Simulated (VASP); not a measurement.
# In2S (P-4m2) in VASP: vibrations by perturbation theory with PBE

Aim: the vibrations by perturbation theory of In2S with PBE.

All numbers are computed with VASP 6.6.1; they aren't measurements. Logs are shortened: lines on timing, memory, paths and dates and some standing lists are left out, and cuts for length are marked.

## 1. The cell of the first run

The structure is tetragonal, space group P-4m2 (No. 115). Conventional cell: a = 3.945 Å, b = 3.945 Å, c = 5.442 Å, α = 90.00°, β = 90.00°, γ = 90.00°. In (site symmetry 2mm) has 2 S at 2.70 Å and 4 In at 3.30 Å within 3.6 Å. S (site symmetry -4m2) has 4 In at 2.70 Å within 3.6 Å.

## 2. Vibrations by perturbation theory, PBE

The input, INCAR:

```
SYSTEM = In2S
  PREC = Accurate
  ENCUT = 520
  EDIFF = 1E-8
  ISMEAR = -1
  SIGMA = 0.15
  LREAL = .FALSE.
  LASPH = .TRUE.
  NELM = 60
  ALGO = Normal
  ISIF = 2
  LWAVE = .FALSE.
  LCHARG = .TRUE.
  GGA = PE
  IBRION = 8
  NSW = 1
```

The input, KPOINTS:

```
regular mesh
0
G
  12 12 8
  0 0 0
```

The input, POSCAR:

```
In2S
1.0
    3.9449313452      0.0000000000      0.0000000000
    0.0000000000      3.9449313452      0.0000000000
    0.0000000000      0.0000000000      5.4418826501
In S
2 1
Direct
    0.5000000000      0.0000000000      0.6615983254
    0.0000000000      0.5000000000      0.3384016746
    0.0000000000      0.0000000000      0.0000000000
```

Potentials or basis: VASP PAW PBE potentials, release 64 (In_d, S).

Command:

```
$ cat potpaw_PBE.64/In_d/POTCAR potpaw_PBE.64/S/POTCAR > POTCAR
$ mpirun -np 1 vasp_std > vasp.out
```

OUTCAR:

```text
SYSTEM = In2S
   PREC = Accurate
   ENCUT = 520
   EDIFF = 1E-8
   ISMEAR = -1
   LREAL = .FALSE.
   LASPH = .TRUE.
   NELM = 60
   ISIF = 2
   GGA = PE
   IBRION = 8
   NSW = 1

 ion  position               nearest neighbor table
   1  0.500  0.000  0.662-   3 2.70   3 2.70   2 3.30   2 3.30   2 3.30   2 3.30
   2  0.000  0.500  0.338-   3 2.70   3 2.70   1 3.30   1 3.30   1 3.30   1 3.30
   3  0.000  0.000  0.000-   1 2.70   2 2.70   2 2.70   1 2.70

  LATTYP: Found a simple tetragonal cell.
 ALAT       =     3.9449313452
 C/A-ratio  =     1.3794619409

  Lattice vectors:

 A1 = (   3.9449313452,   0.0000000000,   0.0000000000)
 A2 = (   0.0000000000,   3.9449313452,   0.0000000000)
 A3 = (   0.0000000000,   0.0000000000,   5.4418826501)

Analysis of symmetry for initial positions (statically):
=====================================================================
 Subroutine PRICEL returns:
 Original cell was already a primitive cell.

 Routine SETGRP: Setting up the symmetry group for a
 simple tetragonal supercell.

 Subroutine GETGRP returns: Found  8 space group operations
 (whereof  8 operations were pure point group operations)
 out of a pool of 16 trial point group operations.

The static configuration has the point symmetry D_2d.

Analysis of symmetry for dynamics (positions and initial velocities):
=====================================================================
 Subroutine PRICEL returns:
 Original cell was already a primitive cell.

 Routine SETGRP: Setting up the symmetry group for a
 simple tetragonal supercell.

 Subroutine GETGRP returns: Found  8 space group operations
 (whereof  8 operations were pure point group operations)
 out of a pool of 16 trial point group operations.

The dynamic configuration has the point symmetry D_2d.

 Subroutine INISYM returns: Found  8 space group operations
 (whereof  8 operations are pure point group operations),
 and found     1 'primitive' translations

----------------------------------------------------------------------------------------

                                     Primitive cell

  volume of cell :      84.6892

  direct lattice vectors                    reciprocal lattice vectors
     3.944931345  0.000000000  0.000000000     0.253489836  0.000000000  0.000000000
     0.000000000  3.944931345  0.000000000     0.000000000  0.253489836  0.000000000
     0.000000000  0.000000000  5.441882650     0.000000000  0.000000000  0.183759935

  length of vectors
     3.944931345  3.944931345  5.441882650     0.253489836  0.253489836  0.183759935

  position of ions in fractional coordinates (direct lattice)
     0.500000000  0.000000000  0.661598325
     0.000000000  0.500000000  0.338401675
     0.000000000  0.000000000  0.000000000

  ion indices of the primitive-cell ions
   primitive index   ion index
                 1           1
                 2           2
                 3           3

----------------------------------------------------------------------------------------

 KPOINTS: regular mesh

Automatic generation of k-mesh.
 Grid dimensions read from file:
 generate k-points for:   12   12    8

 Generating k-lattice:

  Cartesian coordinates                     Fractional coordinates (reciprocal lattice)
     0.021124153  0.000000000  0.000000000     0.083333333  0.000000000  0.000000000
     0.000000000  0.021124153  0.000000000     0.000000000  0.083333333  0.000000000
     0.000000000  0.000000000  0.022969992     0.000000000  0.000000000  0.125000000

  Length of vectors
     0.021124153  0.021124153  0.022969992

  Shift w.r.t. Gamma in fractional coordinates (k-lattice)
     0.000000000  0.000000000  0.000000000

 Subroutine IBZKPT returns following result:
 ===========================================

 Found    140 irreducible k-points:

 Following reciprocal coordinates:
            Coordinates               Weight
  0.000000  0.000000  0.000000      1.000000
  0.083333  0.000000  0.000000      4.000000
  0.166667  0.000000  0.000000      4.000000
  0.250000  0.000000  0.000000      4.000000
  0.333333  0.000000  0.000000      4.000000
[... 38 lines left out ...]
   EDIFF  = 0.1E-07   stopping-criterion for ELM
   LREAL  =      F    real-space projection
   EDIFFG = 0.1E-06   stopping-criterion for IOM
   NSW    =      1    number of steps for IOM
   IBRION =      8    ionic relax: 0-MD 1-quasi-New 2-CG
   NFREE  =      0    steps in history (QN), initial steepest desc. (CG)
   ISIF   =      2    stress and relaxation
   ISYM   =      2    0-nonsym 1-usesym 2-fastsym
   POTIM  = 0.5000    time-step for ionic-motion
   TEBEG  =    0.0;   TEEND  =   0.0 temperature during run
   PSTRESS=    0.0 pullay stress
   NELECT =      32.0000    total number of electrons
   NUPDOWN=      -1.0000    fix difference up-down
   EMIN   =  10.00;   EMAX   =-10.00  energy-range for DOS
   EFERMI =   0.00;   METHOD = LEGACY
   ISMEAR =    -1;   SIGMA  =   0.15  broadening in eV -4-tet -1-fermi 0-gaus
   EFERMI_NEDOS =   21; number of points for ismear=-14 and -15
   IALGO  =     38    algorithm
   IMIX   =      4    mixing-type and parameters
     AMIX     =   0.40;   BMIX     =  1.00
     AMIX_MAG =   1.60;   BMIX_MAG =  1.00
  volume/ion in A,a.u.               =      28.23       190.50
  Fermi-wavevector in a.u.,A,eV,Ry     =   1.183538  2.236562 19.058520  1.400762
  Thomas-Fermi vector in A             =   2.319770
   LORBIT       =      0    0 simple, 1 ext, 2 COOP (PROOUT), +10 PAW based schemes
   GGA     = PE    functional components
   LHFCALC =     F    Hartree Fock is set to
   AEXX    =    0.0000 exact exchange contribution
   IVDW    =     0    specifies the selected vdW correction
   LEPSILON=     F    determine dielectric tensor
   LRPA    =     F    only Hartree local field effects (RPA)
 non-spin polarized calculation
  energy-cutoff  :      520.00
  volume of cell :       84.69
 maximum number of plane-waves:      2317
 NGX is ok and might be reduce to    30

--------------------------------------- Ionic step        1  -------------------------------------------

 number of electron      32.0000002 magnetization

 Free energy of the ion-electron system (eV)
  ---------------------------------------------------
  ext. energy  EPLUGINS =         0.00000000
  ---------------------------------------------------
  free energy    TOTEN  =       -10.08903367 eV

  energy without entropy =      -10.04185025  energy(sigma->0) =      -10.06544196

 E-fermi :   5.2488     XC(G=0):  -9.1750

 val. band max:        5.2410547240   @ k =   0.2500   0.0000   0.0000
 cond. band min:       5.2749183996   @ k =   0.4167   0.3333   0.2500
 fundamental gap:      0.0338636755
 Fermi energy:         5.2488025912

 k-point     1 :       0.0000    0.0000    0.0000
  band No.  band energies     occupation
      1      -9.5259      2.00000
      2      -9.3214      2.00000
      3      -9.3075      2.00000
      4      -9.3075      2.00000
      5      -9.2899      2.00000
      6      -9.2235      2.00000
[... 541 lines left out ...]
     19       7.3790      0.00000
     20       8.7863      0.00000

 [... further k-points ...]

------------------------ aborting loop because EDIFF is reached ----------------------------------------

  FORCE on cell =-STRESS in cart. coord.  units (eV):
  Direction    XX          YY          ZZ          XY          YZ          ZX
  --------------------------------------------------------------------------------------
  -------------------------------------------------------------------------------------
  Total       -0.0177465     -0.0177465     -0.0031960      0.0000000     -0.0000000      0.0000000
  in kB       -0.3357336     -0.3357336     -0.0604629      0.0000000     -0.0000000      0.0000000
  external PRESSURE =      -0.2439767 kB  Pullay stress =       0.0000000 kB

 VOLUME and BASIS-vectors are now :
 -----------------------------------------------------------------------------
  energy-cutoff  :      520.00
  volume of cell :       84.69
      direct lattice vectors                 reciprocal lattice vectors
     3.944931345  0.000000000  0.000000000     0.253489836  0.000000000  0.000000000
     0.000000000  3.944931345  0.000000000     0.000000000  0.253489836  0.000000000
     0.000000000  0.000000000  5.441882650     0.000000000  0.000000000  0.183759935

 POSITION                                       TOTAL-FORCE (eV/Angst)
 -----------------------------------------------------------------------------------
      1.97247      0.00000      3.60034        -0.000000      0.000000     -0.007179
      0.00000      1.97247      1.84154         0.000000      0.000000      0.007179
      0.00000      0.00000      0.00000        -0.000000      0.000000      0.000000
 -----------------------------------------------------------------------------------
    total drift:                                0.000000      0.000000     -0.000000

  FREE ENERGIE OF THE ION-ELECTRON SYSTEM (eV)
  ---------------------------------------------------
  free  energy   TOTEN  =       -10.0890336686 eV

  energy  without entropy=      -10.0418502509  energy(sigma->0) =      -10.06544196

[... ionic steps 2 to 9 ...]

--------------------------------------- Ionic step       10  -------------------------------------------

------------------------ aborting loop because EDIFF is reached ----------------------------------------

[... ionic steps 11 to 11 ...]

--------------------------------------- Ionic step       12  -------------------------------------------

 Free energy of the ion-electron system (eV)
  ---------------------------------------------------
  ---------------------------------------------------
  free energy    TOTEN  =        -0.11764803 eV

  energy without entropy =       -0.11764803

------------------------ aborting loop because EDIFF is reached ----------------------------------------

 INTERNAL STRAIN TENSOR  FOR ION    3  DIRECTION 3   (eV/Angst):
 -----------------------------------------------------------------------------
    -1.45727  0.00000  0.00000
     0.00000  1.47361  0.00000
     0.00000  0.00000 -0.00555

 INTERNAL STRAIN TENSOR FOR ION    3 for displacements in x,y,z  (eV/Angst):
          X           Y           Z          XY          YZ          ZX
  --------------------------------------------------------------------------------
  x     0.00000     0.00000     0.00000     0.00000     0.00000    -3.60060
  y     0.00000     0.00000     0.00000     0.00000     2.99641     0.00000
  z    -1.46544     1.46544     0.00000     0.00000     0.00000     0.00000

 SECOND DERIVATIVES (NOT SYMMETRIZED)
 ------------------------------------
               1X          1Y          1Z          2X          2Y          2Z          3X          3Y          3Z
  1X    -2.934884    0.000000    0.000000    0.796347    0.000000    0.000000    2.138537    0.000000    0.000000
  1Y     0.000000   -1.311926    0.000000    0.000000    0.796190    0.000000    0.000000    0.515736    0.000000
  1Z     0.000000    0.000000   -4.288653    0.000000    0.000000    2.437279    0.000000    0.000000    1.851373
  2X     0.796190    0.000000    0.000000   -1.311926    0.000000    0.000000    0.515736    0.000000    0.000000
  2Y     0.000000    0.796347    0.000000    0.000000   -2.934884    0.000000    0.000000    2.138537    0.000000
  2Z     0.000000    0.000000    2.437279    0.000000    0.000000   -4.288653    0.000000    0.000000    1.851373
  3X     2.135927    0.000000    0.000000    0.515202    0.000000    0.000000   -2.651128    0.000000    0.000000
  3Y     0.000000    0.515202    0.000000    0.000000    2.135927    0.000000    0.000000   -2.651128    0.000000
  3Z     0.000000    0.000000    1.878771    0.000000    0.000000    1.878771    0.000000    0.000000   -3.757541

 Eigenvectors and eigenvalues of the dynamical matrix
 ----------------------------------------------------

   1 f  =    5.707898 THz    35.863780 2PiTHz  190.394978 cm-1    23.605958 meV
             X         Y         Z           dx          dy          dz
      1.972466  0.000000  3.600340    -0.000000    0.000000   -0.245927
      0.000000  1.972466  1.841542    -0.000000    0.000000   -0.245927
      0.000000  0.000000  0.000000     0.000000   -0.000000    0.937571
[... 43 lines left out ...]
   9 f/i=    0.013671 THz     0.085896 2PiTHz    0.456007 cm-1     0.056538 meV
             X         Y         Z           dx          dy          dz
      1.972466  0.000000  3.600340     0.000000    0.000000   -0.662963
      0.000000  1.972466  1.841542     0.000000    0.000000   -0.662963
      0.000000  0.000000  0.000000     0.000000    0.000000   -0.347794

--------------------------------------------------------------------------------------------------------

 ELASTIC MODULI CONTR FROM IONIC RELAXATION (kBar)
 Direction    XX          YY          ZZ          XY          YZ          ZX
 --------------------------------------------------------------------------------
 XX         -30.4619     -9.5947    -81.9511      0.0000      0.0000     -0.0000
 YY          -9.5947    -30.4619    -81.9511      0.0000     -0.0000     -0.0000
 ZZ         -81.9511    -81.9511   -335.3255      0.0000     -0.0000     -0.0000
 XY           0.0000      0.0000      0.0000      0.0000      0.0000      0.0000
 YZ           0.0000     -0.0000     -0.0000      0.0000    -71.7129      0.0000
 ZX          -0.0000     -0.0000     -0.0000      0.0000      0.0000    -89.3221
 --------------------------------------------------------------------------------
```

Wall time 1.6 h (1 thread of Oxide Virtual Turin-like, shared host); peak memory 1.1 GiB.

Results:

* Highest phonon frequency at Γ, LO-TO splitting left out: 190 cm⁻¹

Phonon frequencies in cm⁻¹ (negative: imaginary):
| q point | frequencies |
| --- | --- |
| (0.000, 0.000, 0.000) | 0 0 0 74 74 126 165 165 190 |

Caveat: spin-orbit coupling is left out, which moves the levels of the heavy elements.
